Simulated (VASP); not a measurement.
# CaIn2As2 (P6_3/mmc) in VASP: electric field gradients with PBE

Aim: the electric field gradients of CaIn2As2 with PBE.

Everything below comes from runs of VASP 6.6.1. Logs are shortened: lines on timing, memory, paths and dates and some standing lists are left out, and cuts for length are marked.

### 1 The cell of the first run

Symmetry: P6_3/mmc, No. 194, hexagonal system. Conventional cell: a = 4.148 Å, b = 4.148 Å, c = 17.726 Å, α = 90.00°, β = 90.00°, γ = 120.00°. Ca (site symmetry -3m) has 6 As at 3.02 Å and 6 In at 3.88 Å and 6 Ca at 4.15 Å within 4.2 Å. In (site symmetry 3m) has 3 As at 2.68 Å and 1 In at 2.77 Å within 3.5 Å. Within 3.5 Å of As (site symmetry 3m) lie 3 In at 2.68 Å and 3 Ca at 3.02 Å.

### 2 Electric field gradients, PBE

Input file INCAR:

```
PREC = Accurate
ENCUT = 520
EDIFF = 1E-8
ISMEAR = -1
SIGMA = 0.05
LREAL = False
LASPH = True
NELM = 80
ALGO = Normal
ISIF = 2
LWAVE = False
LCHARG = False
GGA = PE
LEFG = True
NELECT = 93.0
NBANDS = 57
```

Input file KPOINTS:

```
regular mesh
0
Gamma
  9 9 2
```

Input file POSCAR:

```
CaIn2As2
1.0
    4.1482014809      0.0000000000      0.0000000000
   -2.0741007405      3.5924478625      0.0000000000
    0.0000000000      0.0000000000     17.7260000000
Ca In As
2 4 4
Direct
    0.0000000000      0.0000000000      0.0000000000
    0.0000000000      0.0000000000      0.5000000000
    0.3333333333      0.6666666667      0.1719800000
    0.6666666667      0.3333333333      0.6719800000
    0.3333333333      0.6666666667      0.3280200000
    0.6666666667      0.3333333333      0.8280200000
    0.3333333333      0.6666666667      0.6036200000
    0.6666666667      0.3333333333      0.1036200000
    0.3333333333      0.6666666667      0.8963800000
    0.6666666667      0.3333333333      0.3963800000
```

Potentials or basis: VASP PAW PBE potentials, release 64 (Ca_sv, In_d, As).

The run is started by

```console
$ cat potpaw_PBE.64/Ca_sv/POTCAR potpaw_PBE.64/In_d/POTCAR potpaw_PBE.64/As/POTCAR > POTCAR
$ mpirun -np 1 vasp_std > vasp.out
```

OUTCAR:

```text
PREC = Accurate
   ENCUT = 520
   EDIFF = 1E-8
   ISMEAR = -1
   LREAL = False
   LASPH = True
   NELM = 80
   ISIF = 2
   GGA = PE
   NELECT = 93.0

 ion  position               nearest neighbor table
   1  0.000  0.000  0.000-   8 3.02   9 3.02   8 3.02   9 3.02   8 3.02   9 3.02
   2  0.000  0.000  0.500-   7 3.02  10 3.02  10 3.02   7 3.02  10 3.02   7 3.02
   3  0.333  0.667  0.172-   8 2.68   8 2.68   8 2.68   5 2.77
   4  0.667  0.333  0.672-   7 2.68   7 2.68   7 2.68   6 2.77
   5  0.333  0.667  0.328-  10 2.68  10 2.68  10 2.68   3 2.77
   6  0.667  0.333  0.828-   9 2.68   9 2.68   9 2.68   4 2.77
   7  0.333  0.667  0.604-   4 2.68   4 2.68   4 2.68   2 3.02   2 3.02   2 3.02
   8  0.667  0.333  0.104-   3 2.68   3 2.68   3 2.68   1 3.02   1 3.02   1 3.02
   9  0.333  0.667  0.896-   6 2.68   6 2.68   6 2.68   1 3.02   1 3.02   1 3.02
  10  0.667  0.333  0.396-   5 2.68   5 2.68   5 2.68   2 3.02   2 3.02   2 3.02

  LATTYP: Found a hexagonal cell.
 ALAT       =     4.1482014809
 C/A-ratio  =     4.2731772026

  Lattice vectors:

 A1 = (   4.1482014809,   0.0000000000,   0.0000000000)
 A2 = (  -2.0741007405,   3.5924478625,   0.0000000000)
 A3 = (   0.0000000000,   0.0000000000,  17.7260000000)

Analysis of symmetry for initial positions (statically):
=====================================================================
 Subroutine PRICEL returns:
 Original cell was already a primitive cell.

 Routine SETGRP: Setting up the symmetry group for a
 hexagonal supercell.

 Subroutine GETGRP returns: Found 24 space group operations
 (whereof 12 operations were pure point group operations)
 out of a pool of 24 trial point group operations.

The static configuration has the point symmetry D_3d.
 The point group associated with its full space group is D_6h.

Analysis of symmetry for dynamics (positions and initial velocities):
=====================================================================
 Subroutine PRICEL returns:
 Original cell was already a primitive cell.

 Routine SETGRP: Setting up the symmetry group for a
 hexagonal supercell.

 Subroutine GETGRP returns: Found 24 space group operations
 (whereof 12 operations were pure point group operations)
 out of a pool of 24 trial point group operations.

The dynamic configuration has the point symmetry D_3d.
 The point group associated with its full space group is D_6h.

 Subroutine INISYM returns: Found 24 space group operations
 (whereof 12 operations are pure point group operations),
 and found     1 'primitive' translations

----------------------------------------------------------------------------------------

                                     Primitive cell

  volume of cell :     264.1564

  direct lattice vectors                    reciprocal lattice vectors
     4.148201481  0.000000000  0.000000000     0.241068329  0.139180865  0.000000000
    -2.074100741  3.592447862  0.000000000     0.000000000  0.278361729  0.000000000
     0.000000000  0.000000000 17.726000000     0.000000000  0.000000000  0.056414307

  length of vectors
     4.148201481  4.148201481 17.726000000     0.278361729  0.278361729  0.056414307

  position of ions in fractional coordinates (direct lattice)
     0.000000000  0.000000000  0.000000000
     0.000000000  0.000000000  0.500000000
     0.333333333  0.666666667  0.171980000
     0.666666667  0.333333333  0.671980000
     0.333333333  0.666666667  0.328020000
     0.666666667  0.333333333  0.828020000
     0.333333333  0.666666667  0.603620000
     0.666666667  0.333333333  0.103620000
     0.333333333  0.666666667  0.896380000
     0.666666667  0.333333333  0.396380000

  ion indices of the primitive-cell ions
   primitive index   ion index
                 1           1
                 2           2
                 3           3
                 4           4
                 5           5
                 6           6
[... 88 lines left out ...]
   EMIN   =  10.00;   EMAX   =-10.00  energy-range for DOS
   EFERMI =   0.00;   METHOD = LEGACY
   ISMEAR =    -1;   SIGMA  =   0.05  broadening in eV -4-tet -1-fermi 0-gaus
   EFERMI_NEDOS =   21; number of points for ismear=-14 and -15
   IALGO  =     38    algorithm
   IMIX   =      4    mixing-type and parameters
     AMIX     =   0.40;   BMIX     =  1.00
     AMIX_MAG =   1.60;   BMIX_MAG =  1.00
  volume/ion in A,a.u.               =      26.42       178.26
  Fermi-wavevector in a.u.,A,eV,Ry     =   1.155976  2.184478 18.181198  1.336280
  Thomas-Fermi vector in A             =   2.292600
   LORBIT       =      0    0 simple, 1 ext, 2 COOP (PROOUT), +10 PAW based schemes
   GGA     = PE    functional components
   LHFCALC =     F    Hartree Fock is set to
   AEXX    =    0.0000 exact exchange contribution
   IVDW    =     0    specifies the selected vdW correction
   LEPSILON=     F    determine dielectric tensor
   LRPA    =     F    only Hartree local field effects (RPA)
 non-spin polarized calculation
  energy-cutoff  :      520.00
  volume of cell :      264.16
 maximum number of plane-waves:      7146
 NGX is ok and might be reduce to    32

 number of electron      92.9999993 magnetization

 Free energy of the ion-electron system (eV)
  ---------------------------------------------------
  ext. energy  EPLUGINS =         0.00000000
  ---------------------------------------------------
  free energy    TOTEN  =       -32.59322284 eV

  energy without entropy =      -32.55660593  energy(sigma->0) =      -32.57491439

 E-fermi :   6.2335     XC(G=0):  -9.4691

 val. band max:        6.2324455695   @ k =   0.3333   0.3333   0.0000
 cond. band min:       6.2353137140   @ k =   0.0000   0.0000   0.5000
 fundamental gap:      0.0028681445
 Fermi energy:         6.2335222971

 k-point     1 :       0.0000    0.0000    0.0000
  band No.  band energies     occupation
      1     -36.0857      2.00000
      2     -36.0857      2.00000
      3     -17.1690      2.00000
      4     -17.1690      2.00000
      5     -17.0826      2.00000
      6     -17.0826      2.00000
[... 1429 lines left out ...]
     56       8.5407      0.00000
     57       9.1123      0.00000

------------------------ aborting loop because EDIFF is reached ----------------------------------------

  FORCE on cell =-STRESS in cart. coord.  units (eV):
  Direction    XX          YY          ZZ          XY          YZ          ZX
  --------------------------------------------------------------------------------------
  -------------------------------------------------------------------------------------
  Total       14.8621042     14.8621042     14.9847718     -0.0000000      0.0000000      0.0000000
  in kB       90.1425468     90.1425468     90.8865576     -0.0000000      0.0000000      0.0000000
  external PRESSURE =      90.3905504 kB  Pullay stress =       0.0000000 kB

 VOLUME and BASIS-vectors are now :
 -----------------------------------------------------------------------------
  energy-cutoff  :      520.00
  volume of cell :      264.16
      direct lattice vectors                 reciprocal lattice vectors
     4.148201481  0.000000000  0.000000000     0.241068329  0.139180865  0.000000000
    -2.074100741  3.592447862  0.000000000     0.000000000  0.278361729  0.000000000
     0.000000000  0.000000000 17.726000000     0.000000000  0.000000000  0.056414307

 POSITION                                       TOTAL-FORCE (eV/Angst)
 -----------------------------------------------------------------------------------
      0.00000      0.00000      0.00000        -0.000000     -0.000000      0.000000
      0.00000      0.00000      8.86300        -0.000000     -0.000000      0.000000
     -0.00000      2.39497      3.04852        -0.000000      0.000000     -0.043642
      2.07410      1.19748     11.91152         0.000000     -0.000000     -0.043642
     -0.00000      2.39497      5.81448        -0.000000      0.000000      0.043642
      2.07410      1.19748     14.67748         0.000000     -0.000000      0.043642
     -0.00000      2.39497     10.69977        -0.000000     -0.000000     -0.402816
      2.07410      1.19748      1.83677         0.000000      0.000000     -0.402816
     -0.00000      2.39497     15.88923         0.000000     -0.000000      0.402816
      2.07410      1.19748      7.02623        -0.000000      0.000000      0.402816
 -----------------------------------------------------------------------------------
    total drift:                               -0.000000      0.000000      0.000000

  FREE ENERGIE OF THE ION-ELECTRON SYSTEM (eV)
  ---------------------------------------------------
  free  energy   TOTEN  =       -32.5932228430 eV

  energy  without entropy=      -32.5566059307  energy(sigma->0) =      -32.57491439

 Electric field gradients (V/A^2)
---------------------------------------------------------------------
 ion       V_xx      V_yy      V_zz      V_xy      V_xz      V_yz
---------------------------------------------------------------------
   1      -2.000    -2.000     4.000     0.000    -0.000     0.000
   2      -2.000    -2.000     4.000     0.000     0.000    -0.000
   3      44.735    44.734   -89.469    -0.000     0.000    -0.000
   4      44.735    44.734   -89.469    -0.000    -0.000     0.000
   5      44.735    44.734   -89.469    -0.000    -0.000     0.000
   6      44.735    44.734   -89.469    -0.000     0.000    -0.000
   7      24.042    24.042   -48.085    -0.000    -0.000     0.000
   8      24.042    24.042   -48.085    -0.000     0.000    -0.000
   9      24.042    24.042   -48.085    -0.000     0.000    -0.000
  10      24.042    24.042   -48.085    -0.000    -0.000     0.000
---------------------------------------------------------------------

 Electric field gradients after diagonalization (V/A^2)
 (convention: |V_zz| > |V_xx| > |V_yy|)
----------------------------------------------------------------------
 ion       V_xx      V_yy      V_zz     asymmetry (V_yy - V_xx)/ V_zz
----------------------------------------------------------------------
   1      -2.000    -1.999     4.000       0.000
   2      -2.000    -1.999     4.000       0.000
   3      44.735    44.734   -89.469       0.000
   4      44.735    44.734   -89.469       0.000
   5      44.735    44.734   -89.469       0.000
   6      44.735    44.734   -89.469       0.000
   7      24.042    24.042   -48.085       0.000
   8      24.042    24.042   -48.085       0.000
   9      24.042    24.042   -48.085       0.000
  10      24.042    24.042   -48.085       0.000
----------------------------------------------------------------------

           NMR quadrupolar parameters

 Cq : quadrupolar parameter    Cq=e*Q*V_zz/h
 eta: asymmetry parameters     (V_yy - V_xx)/ V_zz
 Q  : nuclear electric quadrupole moment in mb (millibarn)
----------------------------------------------------------------------
 ion       Cq(MHz)       eta       Q (mb)
----------------------------------------------------------------------
   1       0.010       0.000       1.000
   2       0.010       0.000       1.000
   3      -0.216       0.000       1.000
   4      -0.216       0.000       1.000
   5      -0.216       0.000       1.000
   6      -0.216       0.000       1.000
   7      -0.116       0.000       1.000
   8      -0.116       0.000       1.000
   9      -0.116       0.000       1.000
  10      -0.116       0.000       1.000
----------------------------------------------------------------------
```

It took 11 min on 1 thread of Intel Xeon 8481C, shared host; peak memory 0.57 GiB.

What came out:

- Free energy: -32.5932 eV
- Largest force: 0.403 eV/Å
- Largest electric field gradient by atom: Ca +4.0; In -89.5; As -48.1 V/Å²

Forces in eV/Å, atoms in the order of the input:
```
Ca   0.000  0.000  0.000
Ca   0.000  0.000  0.000
In   0.000  0.000 -0.044
In   0.000  0.000 -0.044
In   0.000  0.000  0.044
In   0.000  0.000  0.044
As   0.000  0.000 -0.403
As   0.000  0.000 -0.403
As   0.000  0.000  0.403
As   0.000  0.000  0.403
```

Levels at points of the mesh, in eV from the Fermi level:
| k point | band 44 | band 45 | band 46 | band 47 | band 48 | band 49 |
| --- | --- | --- | --- | --- | --- | --- |
| (0.00, 0.00, 0.00) | -1.69 | -1.69 | -0.89 | -0.81 | 0.25 | 0.27 |
| (0.00, 0.00, 0.50) | -1.75 | -1.75 | -1.75 | 0.00 | 0.00 | 0.30 |

Electric field gradients, principal values (V/Å²):
| atom | least | middle | greatest (by size) |
| --- | --- | --- | --- |
| 1 Ca | -1.999 | -2.000 | 4.000 |
| 2 Ca | -1.999 | -2.000 | 4.000 |
| 3 In | 44.734 | 44.735 | -89.469 |
| 4 In | 44.734 | 44.735 | -89.469 |
| 5 In | 44.734 | 44.735 | -89.469 |
| 6 In | 44.734 | 44.735 | -89.469 |
| 7 As | 24.042 | 24.042 | -48.085 |
| 8 As | 24.042 | 24.042 | -48.085 |
| 9 As | 24.042 | 24.042 | -48.085 |
| 10 As | 24.042 | 24.042 | -48.085 |

Caveat: the cell carries a net charge on a neutralising background, which shifts energy and pressure; the cell is charged against a uniform background, so pressure and absolute levels hang on convention; without QUAD_EFG the Cq values of the log hold for a quadrupole moment of 1 mb, not for the nuclei; spin-orbit coupling is left out, which moves the levels of the heavy elements.
